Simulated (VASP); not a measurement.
# MgSe (P6_3mc) in VASP: notebook, part 2 of 3

VASP 6.6.1. The steps go on from the part before.

### Step 3. Electric field gradients, PBE (equal xx and yy strain of -2 %)

Input file INCAR:

```
SYSTEM = MgSe
PREC     = Accurate       ! precision mode
ENCUT    = 520            ! plane-wave cutoff, eV
EDIFF    = 1E-8           ! SCF threshold, eV
ISMEAR   = -1             ! smearing method
SIGMA    = 0.01           ! smearing width, eV
LREAL    = .FALSE.        ! projectors in reciprocal space
LASPH    = .TRUE.         ! aspherical terms in the spheres
NELM     = 120            ! most SCF steps
ALGO     = Normal         ! electronic algorithm
ISIF     = 2              ! what is computed and relaxed
LWAVE    = .FALSE.        ! write WAVECAR
LCHARG   = .FALSE.        ! write CHGCAR
GGA      = PE             ! functional
LEFG     = .TRUE.       
NBANDS   = 16             ! bands
GGA_COMPAT= .FALSE.
```

Input file KPOINTS:

```
regular mesh
0
G
  7 7 4
  0 0 0
```

Input file POSCAR:

```
MgSe
1.0
    4.1370378691      0.0000000000      0.0000000000
   -2.0685189345      3.5827798910      0.0000000000
    0.0000000000      0.0000000000      6.8167178300
Mg Se
2 2
Direct
    0.6666666667      0.3333333333      0.4983122400
    0.3333333333      0.6666666667      0.9983122400
    0.6666666667      0.3333333333      0.8766877600
    0.3333333333      0.6666666667      0.3766877600
```

Potentials or basis: VASP PAW PBE potentials, release 64 (Mg, Se).

Command:

```sh
cat potpaw_PBE.64/Mg/POTCAR potpaw_PBE.64/Se/POTCAR > POTCAR
mpirun -np 1 vasp_std > vasp.out
```

OUTCAR:

```text
SYSTEM = MgSe
   PREC = Accurate
   ENCUT = 520
   EDIFF = 1E-8
   ISMEAR = -1
   LREAL = .FALSE.
   LASPH = .TRUE.
   NELM = 120
   ISIF = 2
   GGA = PE

 ion  position               nearest neighbor table
   1  0.667  0.333  0.498-   4 2.53   4 2.53   4 2.53   3 2.58
   2  0.333  0.667  0.998-   3 2.53   3 2.53   3 2.53   4 2.58
   3  0.667  0.333  0.877-   2 2.53   2 2.53   2 2.53   1 2.58
   4  0.333  0.667  0.377-   1 2.53   1 2.53   1 2.53   2 2.58

  LATTYP: Found a hexagonal cell.
 ALAT       =     4.1370378691
 C/A-ratio  =     1.6477291351

  Lattice vectors:

 A1 = (   4.1370378691,   0.0000000000,   0.0000000000)
 A2 = (  -2.0685189345,   3.5827798910,   0.0000000000)
 A3 = (   0.0000000000,   0.0000000000,   6.8167178300)

Analysis of symmetry for initial positions (statically):
=====================================================================
 Subroutine PRICEL returns:
 Original cell was already a primitive cell.

 Routine SETGRP: Setting up the symmetry group for a
 hexagonal supercell.

 Subroutine GETGRP returns: Found 12 space group operations
 (whereof  6 operations were pure point group operations)
 out of a pool of 24 trial point group operations.

The static configuration has the point symmetry C_3v.
 The point group associated with its full space group is C_6v.

Analysis of symmetry for dynamics (positions and initial velocities):
=====================================================================
 Subroutine PRICEL returns:
 Original cell was already a primitive cell.

 Routine SETGRP: Setting up the symmetry group for a
 hexagonal supercell.
[... 621 lines left out ...]

  FORCE on cell =-STRESS in cart. coord.  units (eV):
  Direction    XX          YY          ZZ          XY          YZ          ZX
  --------------------------------------------------------------------------------------
  -------------------------------------------------------------------------------------
  Total        2.4955165      2.4955165      1.2444146      0.0000000      0.0000000      0.0000000
  in kB       39.5718254     39.5718254     19.7328919      0.0000000      0.0000000      0.0000000
  external PRESSURE =      32.9588476 kB  Pullay stress =       0.0000000 kB

 VOLUME and BASIS-vectors are now :
 -----------------------------------------------------------------------------
  energy-cutoff  :      520.00
  volume of cell :      101.04
      direct lattice vectors                 reciprocal lattice vectors
     4.137037869  0.000000000  0.000000000     0.241718841  0.139556438  0.000000000
    -2.068518935  3.582779891  0.000000000     0.000000000  0.279112876  0.000000000
     0.000000000  0.000000000  6.816717830     0.000000000  0.000000000  0.146698165

 POSITION                                       TOTAL-FORCE (eV/Angst)
 -----------------------------------------------------------------------------------
      2.06852      1.19426      3.39685         0.000000      0.000000      0.145362
     -0.00000      2.38852      6.80521        -0.000000      0.000000      0.145362
      2.06852      1.19426      5.97613        -0.000000      0.000000     -0.145362
     -0.00000      2.38852      2.56777         0.000000     -0.000000     -0.145362
 -----------------------------------------------------------------------------------
    total drift:                               -0.000000     -0.000000      0.000588

  FREE ENERGIE OF THE ION-ELECTRON SYSTEM (eV)
  ---------------------------------------------------
  free  energy   TOTEN  =       -14.9880867817 eV

  energy  without entropy=      -14.9880867817  energy(sigma->0) =      -14.98808678

 Electric field gradients (V/A^2)
---------------------------------------------------------------------
 ion       V_xx      V_yy      V_zz      V_xy      V_xz      V_yz
---------------------------------------------------------------------
   1      -1.545    -1.545     3.091     0.000    -0.000     0.000
   2      -1.545    -1.545     3.091     0.000     0.000    -0.000
   3      -4.803    -4.803     9.606     0.000    -0.000     0.000
   4      -4.803    -4.803     9.606     0.000     0.000    -0.000
---------------------------------------------------------------------

 Electric field gradients after diagonalization (V/A^2)
 (convention: |V_zz| > |V_xx| > |V_yy|)
----------------------------------------------------------------------
 ion       V_xx      V_yy      V_zz     asymmetry (V_yy - V_xx)/ V_zz
----------------------------------------------------------------------
   1      -1.545    -1.545     3.091       0.000
   2      -1.545    -1.545     3.091       0.000
   3      -4.803    -4.803     9.606       0.000
   4      -4.803    -4.803     9.606       0.000
----------------------------------------------------------------------

           NMR quadrupolar parameters

 Cq : quadrupolar parameter    Cq=e*Q*V_zz/h
 eta: asymmetry parameters     (V_yy - V_xx)/ V_zz
 Q  : nuclear electric quadrupole moment in mb (millibarn)
----------------------------------------------------------------------
 ion       Cq(MHz)       eta       Q (mb)
----------------------------------------------------------------------
   1       0.007       0.000       1.000
   2       0.007       0.000       1.000
   3       0.023       0.000       1.000
   4       0.023       0.000       1.000
----------------------------------------------------------------------
```

stdout:

```text
POSCAR found type information on POSCAR MgSe
 POSCAR found :  2 types and       4 ions
 scaLAPACK will be used
 LDA part: xc-table for (Slater+PW92), standard interpolation
 POSCAR, INCAR and KPOINTS ok, starting setup
 FFT: planning ... GRIDC
 FFT: planning ... GRID_SOFT
 FFT: planning ... GRID
 WAVECAR not read
 entering main loop
ion   1

ion   2

ion   3

ion   4
```

Run time: 72 s. Hardware: 1 thread of Intel Xeon 8259CL, shared host; peak memory 0.24 GiB.

What came out:

```
Free energy                             : -14.9881 eV
Pressure                                : 3.3 GPa
Largest force                           : 0.145 eV/Å
Band gap on the k mesh                  : 2.87 eV
Largest electric field gradient by atom : Mg +3.1; Se +9.6 V/Å²
```

Forces on the atoms (eV/Å):
```
Mg   0.000  0.000  0.145
Mg   0.000  0.000  0.145
Se   0.000  0.000 -0.145
Se   0.000  0.000 -0.145
```

Electric field gradients, principal values (V/Å²):
```tsv
atom	least	middle	greatest (by size)
1 Mg	-1.545	-1.545	3.091
2 Mg	-1.545	-1.545	3.091
3 Se	-4.803	-4.803	9.606
4 Se	-4.803	-4.803	9.606
```

Caveat: the cell differs from its parent crystal (equal xx and yy strain of -2 %); the cell stands under pressure; without QUAD_EFG the Cq values of the log hold for a quadrupole moment of 1 mb, not for the nuclei.

### Step 4. Electric field gradients, PBE (equal xx and yy strain of +1 %)

Input file INCAR:

```
PREC = Accurate ; ENCUT = 520
EDIFF = 1E-8 ; ISMEAR = -1
SIGMA = 0.01 ; LREAL = F
LASPH = T ; NELM = 120
ALGO = Normal ; ISIF = 2
LWAVE = F ; LCHARG = F
GGA = PE ; LEFG = T
NBANDS = 16 ; GGA_COMPAT = F
```

Input file KPOINTS:

```
Automatic mesh
0
Gamma
  7 7 4
```

Edit POSCAR of step 3 so:

```diff
@@ -2,4 +2,4 @@
 1.0
-    4.1370378691      0.0000000000      0.0000000000
-   -2.0685189345      3.5827798910      0.0000000000
+    4.2636818855      0.0000000000      0.0000000000
+   -2.1318409427      3.6924568265      0.0000000000
     0.0000000000      0.0000000000      6.8167178300
```

Potentials or basis: VASP PAW PBE potentials, release 64 (Mg, Se).

Command:

```sh
cat potpaw_PBE.64/Mg/POTCAR potpaw_PBE.64/Se/POTCAR > POTCAR
mpirun -np 1 vasp_std > vasp.out
```

OUTCAR:

```text
PREC = Accurate
   ENCUT = 520
   EDIFF = 1E-8
   ISMEAR = -1
   LREAL = F
   LASPH = T
   NELM = 120
   ISIF = 2
   GGA = PE

 ion  position               nearest neighbor table
   1  0.667  0.333  0.498-   3 2.58   4 2.60   4 2.60   4 2.60
   2  0.333  0.667  0.998-   4 2.58   3 2.60   3 2.60   3 2.60
   3  0.667  0.333  0.877-   1 2.58   2 2.60   2 2.60   2 2.60
   4  0.333  0.667  0.377-   2 2.58   1 2.60   1 2.60   1 2.60

  LATTYP: Found a hexagonal cell.
 ALAT       =     4.2636818855
 C/A-ratio  =     1.5987866856

  Lattice vectors:

 A1 = (   4.2636818855,   0.0000000000,   0.0000000000)
 A2 = (  -2.1318409427,   3.6924568265,   0.0000000000)
 A3 = (   0.0000000000,   0.0000000000,   6.8167178300)

Analysis of symmetry for initial positions (statically):
=====================================================================
 Subroutine PRICEL returns:
 Original cell was already a primitive cell.

 Routine SETGRP: Setting up the symmetry group for a
 hexagonal supercell.

 Subroutine GETGRP returns: Found 12 space group operations
 (whereof  6 operations were pure point group operations)
 out of a pool of 24 trial point group operations.

The static configuration has the point symmetry C_3v.
 The point group associated with its full space group is C_6v.

Analysis of symmetry for dynamics (positions and initial velocities):
=====================================================================
 Subroutine PRICEL returns:
 Original cell was already a primitive cell.

 Routine SETGRP: Setting up the symmetry group for a
 hexagonal supercell.

 Subroutine GETGRP returns: Found 12 space group operations
 (whereof  6 operations were pure point group operations)
 out of a pool of 24 trial point group operations.

The dynamic configuration has the point symmetry C_3v.
 The point group associated with its full space group is C_6v.

 Subroutine INISYM returns: Found 12 space group operations
 (whereof  6 operations are pure point group operations),
 and found     1 'primitive' translations

----------------------------------------------------------------------------------------

                                     Primitive cell

  volume of cell :     107.3187

  direct lattice vectors                    reciprocal lattice vectors
     4.263681885  0.000000000  0.000000000     0.234539074  0.135411197  0.000000000
    -2.131840943  3.692456826  0.000000000     0.000000000  0.270822395  0.000000000
     0.000000000  0.000000000  6.816717830     0.000000000  0.000000000  0.146698165

  length of vectors
     4.263681885  4.263681885  6.816717830     0.270822395  0.270822395  0.146698165

  position of ions in fractional coordinates (direct lattice)
     0.666666667  0.333333333  0.498312240
     0.333333333  0.666666667  0.998312240
     0.666666667  0.333333333  0.876687760
     0.333333333  0.666666667  0.376687760

  ion indices of the primitive-cell ions
   primitive index   ion index
[... 89 lines left out ...]
   EFERMI =   0.00;   METHOD = LEGACY
   ISMEAR =    -1;   SIGMA  =   0.01  broadening in eV -4-tet -1-fermi 0-gaus
   EFERMI_NEDOS =   21; number of points for ismear=-14 and -15
   IALGO  =     38    algorithm
   IMIX   =      4    mixing-type and parameters
     AMIX     =   0.40;   BMIX     =  1.00
     AMIX_MAG =   1.60;   BMIX_MAG =  1.00
  volume/ion in A,a.u.               =      26.83       181.06
  Fermi-wavevector in a.u.,A,eV,Ry     =   0.868073  1.640420 10.252683  0.753551
  Thomas-Fermi vector in A             =   1.986699
   LORBIT       =      0    0 simple, 1 ext, 2 COOP (PROOUT), +10 PAW based schemes
   GGA     = PE    functional components
   LHFCALC =     F    Hartree Fock is set to
   AEXX    =    0.0000 exact exchange contribution
   IVDW    =     0    specifies the selected vdW correction
   LEPSILON=     F    determine dielectric tensor
   LRPA    =     F    only Hartree local field effects (RPA)
 non-spin polarized calculation
  energy-cutoff  :      520.00
  volume of cell :      107.32
 maximum number of plane-waves:      2906
 NGX is ok and might be reduce to    32
   NGX = 15   NGY = 15   NGZ = 25

 number of electron      15.9999999 magnetization

 Free energy of the ion-electron system (eV)
  ---------------------------------------------------
  ext. energy  EPLUGINS =         0.00000000
  ---------------------------------------------------
  free energy    TOTEN  =       -15.05827311 eV

  energy without entropy =      -15.05827311  energy(sigma->0) =      -15.05827311

 E-fermi :   0.8884     XC(G=0):  -8.0965

 val. band max:        0.6288010794   @ k =   0.0000   0.0000   0.0000
 cond. band min:       3.1855585168   @ k =   0.0000   0.0000   0.0000
 fundamental gap:      2.5567574374
 Fermi energy:         0.8883682345

 k-point     1 :       0.0000    0.0000    0.0000
  band No.  band energies     occupation
      1     -10.9940      2.00000
      2     -10.4267      2.00000
      3      -2.5674      2.00000
      4       0.0971      2.00000
      5       0.0971      2.00000
      6       0.5445      2.00000
[... 433 lines left out ...]
      3      -2.2230      2.00000
      4      -2.2230      2.00000
      5      -1.1448      2.00000
      6      -1.1448      2.00000
[... 8 lines left out ...]
     15       8.9554      0.00000
     16       8.9554      0.00000

------------------------ aborting loop because EDIFF is reached ----------------------------------------

  FORCE on cell =-STRESS in cart. coord.  units (eV):
  Direction    XX          YY          ZZ          XY          YZ          ZX
  --------------------------------------------------------------------------------------
  -------------------------------------------------------------------------------------
  Total       -0.0941001     -0.0941001      0.4398854     -0.0000000     -0.0000000     -0.0000000
  in kB       -1.4048337     -1.4048337      6.5671143     -0.0000000     -0.0000000     -0.0000000
  external PRESSURE =       1.2524823 kB  Pullay stress =       0.0000000 kB

 VOLUME and BASIS-vectors are now :
 -----------------------------------------------------------------------------
  energy-cutoff  :      520.00
  volume of cell :      107.32
      direct lattice vectors                 reciprocal lattice vectors
     4.263681885  0.000000000  0.000000000     0.234539074  0.135411197  0.000000000
    -2.131840943  3.692456826  0.000000000     0.000000000  0.270822395  0.000000000
     0.000000000  0.000000000  6.816717830     0.000000000  0.000000000  0.146698165

 POSITION                                       TOTAL-FORCE (eV/Angst)
 -----------------------------------------------------------------------------------
      2.13184      1.23082      3.39685        -0.000000      0.000000     -0.073209
     -0.00000      2.46164      6.80521         0.000000     -0.000000     -0.073209
      2.13184      1.23082      5.97613        -0.000000     -0.000000      0.073209
     -0.00000      2.46164      2.56777         0.000000      0.000000      0.073209
 -----------------------------------------------------------------------------------
    total drift:                               -0.000000     -0.000000     -0.000307

  FREE ENERGIE OF THE ION-ELECTRON SYSTEM (eV)
  ---------------------------------------------------
  free  energy   TOTEN  =       -15.0582731099 eV

  energy  without entropy=      -15.0582731099  energy(sigma->0) =      -15.05827311

 Electric field gradients (V/A^2)
---------------------------------------------------------------------
 ion       V_xx      V_yy      V_zz      V_xy      V_xz      V_yz
---------------------------------------------------------------------
   1       0.126     0.126    -0.252     0.000    -0.000     0.000
   2       0.126     0.126    -0.252     0.000     0.000    -0.000
   3       2.805     2.805    -5.610    -0.000    -0.000     0.000
   4       2.805     2.805    -5.610    -0.000     0.000    -0.000
---------------------------------------------------------------------

 Electric field gradients after diagonalization (V/A^2)
 (convention: |V_zz| > |V_xx| > |V_yy|)
----------------------------------------------------------------------
 ion       V_xx      V_yy      V_zz     asymmetry (V_yy - V_xx)/ V_zz
----------------------------------------------------------------------
   1       0.126     0.126    -0.252       0.000
   2       0.126     0.126    -0.252       0.000
   3       2.805     2.805    -5.610       0.000
   4       2.805     2.805    -5.610       0.000
----------------------------------------------------------------------

           NMR quadrupolar parameters

 Cq : quadrupolar parameter    Cq=e*Q*V_zz/h
 eta: asymmetry parameters     (V_yy - V_xx)/ V_zz
 Q  : nuclear electric quadrupole moment in mb (millibarn)
----------------------------------------------------------------------
 ion       Cq(MHz)       eta       Q (mb)
----------------------------------------------------------------------
   1      -0.001       0.000       1.000
   2      -0.001       0.000       1.000
   3      -0.014       0.000       1.000
   4      -0.014       0.000       1.000
----------------------------------------------------------------------
```

stdout:

```text
POSCAR found type information on POSCAR MgSe
 POSCAR found :  2 types and       4 ions
 scaLAPACK will be used
 LDA part: xc-table for (Slater+PW92), standard interpolation
 POSCAR, INCAR and KPOINTS ok, starting setup
 FFT: planning ... GRIDC
 FFT: planning ... GRID_SOFT
 FFT: planning ... GRID
 WAVECAR not read
 entering main loop
ion   1

ion   2

ion   3

ion   4
```

Wall time 72 s (1 thread of Intel Xeon 8259CL, shared host); peak memory 0.24 GiB.

What came out:

```yaml
Free_energy: -15.0583 eV
Pressure: 0.1 GPa
Largest_force: 0.073 eV/Å
Band_gap_on_the_k_mesh: 2.56 eV
Largest_electric_field_gradient_by_atom: Mg -0.3; Se -5.6 V/Å²
```

Forces in eV/Å, atoms in the order of the input:
```
Mg   0.000  0.000 -0.073
Mg   0.000  0.000 -0.073
Se   0.000  0.000  0.073
Se   0.000  0.000  0.073
```

Stress tensor (GPa, compression positive):
```
-0.14  0.00  0.00
 0.00 -0.14  0.00
 0.00  0.00  0.66
```

Levels at points of the mesh, in eV from the valence-band top:
| k point | band 5 | band 6 | band 7 | band 8 | band 9 | band 10 | band 11 | band 12 |
| --- | --- | --- | --- | --- | --- | --- | --- | --- |
| (0.00, 0.00, 0.00) | -0.53 | -0.08 | -0.08 | 0.00 | 2.56 | 3.80 | 6.70 | 6.70 |
| (0.00, 0.00, 0.50) | -0.32 | -0.32 | -0.32 | -0.32 | 4.06 | 4.06 | 6.89 | 6.89 |

Electric field gradients, principal values (V/Å²):
```tsv
atom	least	middle	greatest (by size)
1 Mg	0.126	0.126	-0.252
2 Mg	0.126	0.126	-0.252
3 Se	2.805	2.805	-5.610
4 Se	2.805	2.805	-5.610
```

Caveat: the cell differs from its parent crystal (equal xx and yy strain of +1 %); without QUAD_EFG the Cq values of the log hold for a quadrupole moment of 1 mb, not for the nuclei.

[end of part 2 of 3]
